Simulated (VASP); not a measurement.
# NiB4HO8 (a cell with a defect) in VASP: a series of runs, part 2 of 2

VASP 6.6.1. The steps go on from the part before.

### Step 3. Single point, PBE

INCAR reads:

```
ALGO = Normal
EDIFF = 1E-6
ENCUT = 520
GGA = PE
ISIF = 2
ISMEAR = -1
LASPH = T
LCHARG = F
LREAL = F
LWAVE = F
NBANDS = 48
NELECT = 72.0
NELM = 100
PREC = Accurate
SIGMA = 0.1
```

KPOINTS reads:

```
Automatic mesh
0
Gamma
  4 4 4
  0 0 0.5
```

POSCAR reads:

```
NiB4HO8
1.0
    4.5566990000      2.7260380000      0.0045090000
    4.5465400000     -2.7090310000      0.0001470000
    1.3669470000     -0.0007630000     -4.1331750000
O B Ni H
8 4 1 1
Direct
    0.4445630000      0.8176350000      0.0429510000
    0.2293350000      0.5342940000      0.4851920000
    0.4738060000      0.2182490000      0.9751110000
    0.7932570000      0.4878330000      0.5357770000
    0.9721450000      0.7734500000      0.0060490000
    0.2741510000      0.0276320000      0.4540300000
    0.0531970000      0.2401040000      0.9746760000
    0.7710720000      0.9566100000      0.5648580000
    0.9307040000      0.7253960000      0.3527640000
    0.2911320000      0.0606340000      0.1155940000
    0.0681780000      0.2826090000      0.6785330000
    0.6975660000      0.9082160000      0.8922160000
    0.2963750000      0.6856770000      0.7787570000
    0.6223080000      0.3651670000      0.2250580000
```

Potentials or basis: VASP PAW PBE potentials, release 64 (O, B, Ni, H).

Started as:

```
> cat potpaw_PBE.64/O/POTCAR potpaw_PBE.64/B/POTCAR potpaw_PBE.64/Ni/POTCAR potpaw_PBE.64/H/POTCAR > POTCAR
> mpirun -np 1 vasp_std > vasp.out
```

OUTCAR:

```text
EDIFF = 1E-6
   ENCUT = 520
   GGA = PE
   ISIF = 2
   ISMEAR = -1
   LASPH = T
   LREAL = F
   NELECT = 72.0
   NELM = 100
   PREC = Accurate

 ion  position               nearest neighbor table
   1  0.445  0.818  0.043-  10 1.23  12 1.56  13 1.97
   2  0.229  0.534  0.485-   9 1.59  11 1.82  13 1.86
   3  0.474  0.218  0.975-  10 1.48  12 1.57  13 2.20
   4  0.793  0.488  0.536-  11 1.52   9 1.66  13 2.38
   5  0.972  0.773  0.006-   9 1.43  12 1.45  13 1.65
   6  0.274  0.028  0.454-  10 1.42  11 1.65  13 1.95
   7  0.053  0.240  0.975-  11 1.23  10 1.36
   8  0.771  0.957  0.565-  12 1.36   9 1.51
   9  0.931  0.725  0.353-   5 1.43   8 1.51   2 1.59   4 1.66
  10  0.291  0.061  0.116-   1 1.23   7 1.36   6 1.42   3 1.48  12 1.97
  11  0.068  0.283  0.679-   7 1.23   4 1.52   6 1.65   2 1.82
  12  0.698  0.908  0.892-   8 1.36   5 1.45   1 1.56   3 1.57  10 1.97
  13  0.296  0.686  0.779-   5 1.65   2 1.86   6 1.95   1 1.97   3 2.20   4 2.38
  14  0.622  0.365  0.225-

  LATTYP: Found a triclinic cell.
 ALAT       =     5.8932495619
 B/A-ratio  =     0.7387015797
 C/A-ratio  =     0.9222552325
 COS(alpha) =     0.0003503282
 COS(beta)  =     0.4642732711
 COS(gamma) =     0.4967232451

  Lattice vectors:

 A1 = (  -3.1897520000,  -2.7268010000,  -4.1376840000)
 A2 = (   1.3669470000,  -0.0007630000,  -4.1331750000)
 A3 = (  -0.0101590000,  -5.4350690000,  -0.0043620000)

Analysis of symmetry for initial positions (statically):
=====================================================================
 Subroutine PRICEL returns:
 Original cell was already a primitive cell.

 Routine SETGRP: Setting up the symmetry group for a
 triclinic supercell.

 Subroutine GETGRP returns: Found  1 space group operations
 (whereof  1 operations were pure point group operations)
 out of a pool of  2 trial point group operations.

The static configuration has the point symmetry C_1 .

Analysis of symmetry for dynamics (positions and initial velocities):
=====================================================================
 Subroutine PRICEL returns:
 Original cell was already a primitive cell.

 Routine SETGRP: Setting up the symmetry group for a
 triclinic supercell.

 Subroutine GETGRP returns: Found  1 space group operations
 (whereof  1 operations were pure point group operations)
 out of a pool of  2 trial point group operations.

The dynamic configuration has the point symmetry C_1 .

 Subroutine INISYM returns: Found  1 space group operations
 (whereof  1 operations are pure point group operations),
 and found     1 'primitive' translations

----------------------------------------------------------------------------------------

                                     Primitive cell

  volume of cell :     102.2649

[... 74 lines left out ...]
  0.250000  0.250000  0.125000      2.000000
[... 16 lines left out ...]
  0.500000  0.250000  0.375000      2.000000
 -0.250000  0.250000  0.375000      2.000000
 [... further k-points ...]
   k-points           NKPTS =     32   k-points in BZ     NKDIM =     32   number of bands    NBANDS=     48
   number of dos      NEDOS =    301   number of ions     NIONS =     14
   total plane-waves  NPLWV =  51200
   dimension x,y,z NGX =    40 NGY =   40 NGZ =   32
   dimension x,y,z NGXF=    80 NGYF=   80 NGZF=   64
   ions per type =               8   4   1   1
   NGX,Y,Z   is equivalent  to a cutoff of  12.52, 12.56, 12.22 a.u.
   NGXF,Y,Z  is equivalent  to a cutoff of  25.05, 25.13, 24.44 a.u.
 SYSTEM =  unknown system
   PREC   = accura    normal or accurate (medium, high low for compatibility)
   ISTART =      0    job   : 0-new  1-cont  2-samecut
   ICHARG =      2    charge: 1-file 2-atom 10-const
   ISPIN  =      1    spin polarized calculation?
   LNONCOLLINEAR =      F non collinear calculations
   LSORBIT =      F    spin-orbit coupling
   LASPH  =      T    aspherical Exc in radial PAW
   ENCUT  =  520.0 eV  38.22 Ry    6.18 a.u.   9.87  9.84  8.09*2*pi/ulx,y,z
   NELM   =    100;   NELMIN=  2; NELMDL= -5     # of ELM steps
   EDIFF  = 0.1E-05   stopping-criterion for ELM
   LREAL  =      F    real-space projection
   EDIFFG = 0.1E-04   stopping-criterion for IOM
   NSW    =      0    number of steps for IOM
   IBRION =     -1    ionic relax: 0-MD 1-quasi-New 2-CG
   NFREE  =      0    steps in history (QN), initial steepest desc. (CG)
   ISIF   =      2    stress and relaxation
   ISYM   =      2    0-nonsym 1-usesym 2-fastsym
   POTIM  = 0.5000    time-step for ionic-motion
   TEBEG  =    0.0;   TEEND  =   0.0 temperature during run
   PSTRESS=    0.0 pullay stress
   NELECT =      72.0000    total number of electrons
   NUPDOWN=      -1.0000    fix difference up-down
   EMIN   =  10.00;   EMAX   =-10.00  energy-range for DOS
   EFERMI =   0.00;   METHOD = LEGACY
   ISMEAR =    -1;   SIGMA  =   0.10  broadening in eV -4-tet -1-fermi 0-gaus
   EFERMI_NEDOS =   21; number of points for ismear=-14 and -15
   IALGO  =     38    algorithm
   IMIX   =      4    mixing-type and parameters
     AMIX     =   0.40;   BMIX     =  1.00
     AMIX_MAG =   1.60;   BMIX_MAG =  1.00
  volume/ion in A,a.u.               =       7.30        49.29
  Fermi-wavevector in a.u.,A,eV,Ry     =   1.456387  2.752173 28.858822  2.121064
  Thomas-Fermi vector in A             =   2.573311
   LORBIT       =      0    0 simple, 1 ext, 2 COOP (PROOUT), +10 PAW based schemes
   GGA     = PE    functional components
   LHFCALC =     F    Hartree Fock is set to
   AEXX    =    0.0000 exact exchange contribution
   IVDW    =     0    specifies the selected vdW correction
   LEPSILON=     F    determine dielectric tensor
   LRPA    =     F    only Hartree local field effects (RPA)
 non-spin polarized calculation
  energy-cutoff  :      520.00
  volume of cell :      102.26
 maximum number of plane-waves:      2774
   NGX = 19   NGY = 19   NGZ = 17

 number of electron      72.0000003 magnetization

 Free energy of the ion-electron system (eV)
  ---------------------------------------------------
  ext. energy  EPLUGINS =         0.00000000
  ---------------------------------------------------
  free energy    TOTEN  =       -86.83600422 eV

  energy without entropy =      -86.65656468  energy(sigma->0) =      -86.74628445

 E-fermi :   5.8597     XC(G=0): -11.6955

 val. band max:        5.8454060633   @ k =   0.5000   0.5000   0.3750
 cond. band min:       5.8627758433   @ k =  -0.0000  -0.0000   0.1250
 fundamental gap:      0.0173697800
 Fermi energy:         5.8596757751

 k-point     1 :      -0.0000   -0.0000    0.1250
  band No.  band energies     occupation
      1     -18.7403      2.00000
      2     -17.1887      2.00000
      3     -16.7652      2.00000
      4     -15.2206      2.00000
      5     -14.4284      2.00000
      6     -14.1172      2.00000
[... 1213 lines left out ...]
     47      15.7778      0.00000
     48      16.2908      0.00000

 [... further k-points ...]

------------------------ aborting loop because EDIFF is reached ----------------------------------------

  FORCE on cell =-STRESS in cart. coord.  units (eV):
  Direction    XX          YY          ZZ          XY          YZ          ZX
  --------------------------------------------------------------------------------------
  -------------------------------------------------------------------------------------
  Total       20.1921210     29.8356042     32.7909015     -0.3975606      1.5653179      0.9585934
  in kB      316.3487018    467.4325525    513.7330102     -6.2285573     24.5237387     15.0182232
  external PRESSURE =     432.5047548 kB  Pullay stress =       0.0000000 kB

 VOLUME and BASIS-vectors are now :
 -----------------------------------------------------------------------------
  energy-cutoff  :      520.00
  volume of cell :      102.26
      direct lattice vectors                 reciprocal lattice vectors
     4.556699000  2.726038000  0.004509000     0.109489206  0.183756617  0.036176967
     4.546540000 -2.709031000  0.000147000     0.110176533 -0.184225513  0.036472214
     1.366947000 -0.000763000 -4.133175000     0.000123363  0.000193913 -0.241903988

 POSITION                                       TOTAL-FORCE (eV/Angst)
 -----------------------------------------------------------------------------------
      5.80186     -1.00314     -0.17540        -3.846574     11.398417      4.552223
      4.13743     -0.82261     -2.00427        -2.373405     -0.613739      0.711732
      4.48419      0.69963     -4.02814         2.828169      2.488200     -0.403984
      6.56496      0.84049     -2.21081         1.961372      0.823643      0.941620
      7.95456      0.55480     -0.02050        -3.527111     -5.246016     -6.772699
      1.99549      0.67214     -1.87535         0.858170     -3.658387     -4.468979
      2.66638     -0.50618     -4.02823        -2.302350     -2.582785     -5.136695
      8.63494     -0.48995     -2.33104        -1.353585      0.963203      4.621542
      8.02119      0.57175     -1.45373        -0.323831      1.205785     -4.589726
      1.76029      0.62929     -0.47645         6.098319     -7.265104     -4.773875
      2.52308     -0.58026     -2.80415        -1.044139     -1.454588     10.218156
      8.52745     -0.55947     -3.68441         0.995951     -2.188355      1.357264
      5.53247     -1.05018     -3.21730         3.019804      6.477129      4.334232
      4.80356      0.70701     -0.92734        -0.990790     -0.347403     -0.590812
 -----------------------------------------------------------------------------------
    total drift:                               -0.000665     -0.000707      0.001201

  FREE ENERGIE OF THE ION-ELECTRON SYSTEM (eV)
  ---------------------------------------------------
  free  energy   TOTEN  =       -86.8360042243 eV

  energy  without entropy=      -86.6565646779  energy(sigma->0) =      -86.74628445
```

Wall time 3.8 min (1 thread of Intel Xeon Platinum 8375C at 2.90GHz (Ice Lake), shared host); peak memory 0.29 GiB.

Results:

```yaml
Free_energy: -86.8360 eV
Largest_force: 12.862 eV/Å
```

Forces on the atoms (eV/Å):
```
O   -3.847 11.398  4.552
O   -2.373 -0.614  0.712
O    2.828  2.488 -0.404
O    1.961  0.824  0.942
O   -3.527 -5.246 -6.773
O    0.858 -3.658 -4.469
O   -2.302 -2.583 -5.137
O   -1.354  0.963  4.622
B   -0.324  1.206 -4.590
B    6.098 -7.265 -4.774
B   -1.044 -1.455 10.218
B    0.996 -2.188  1.357
Ni   3.020  6.477  4.334
H   -0.991 -0.347 -0.591
```

Levels at points of the mesh, in eV from the Fermi level:
| k point | band 32 | band 33 | band 34 | band 35 | band 36 | band 37 | band 38 | band 39 | band 40 | band 41 |
| --- | --- | --- | --- | --- | --- | --- | --- | --- | --- | --- |
| (0.00, 0.00, 0.12) | -2.11 | -1.57 | -1.54 | -1.13 | -0.17 | 0.00 | 0.37 | 4.50 | 5.21 | 6.71 |

Caveat: the k points lie up to 0.38 Å⁻¹ apart; the cell carries a net charge on a neutralising background, which shifts energy and pressure; the cell is charged against a uniform background, so pressure and absolute levels hang on convention; the run has no spin polarisation; semilocal functionals often make such compounds metallic where correlation or magnetic order opens a gap, which also shifts bond lengths.
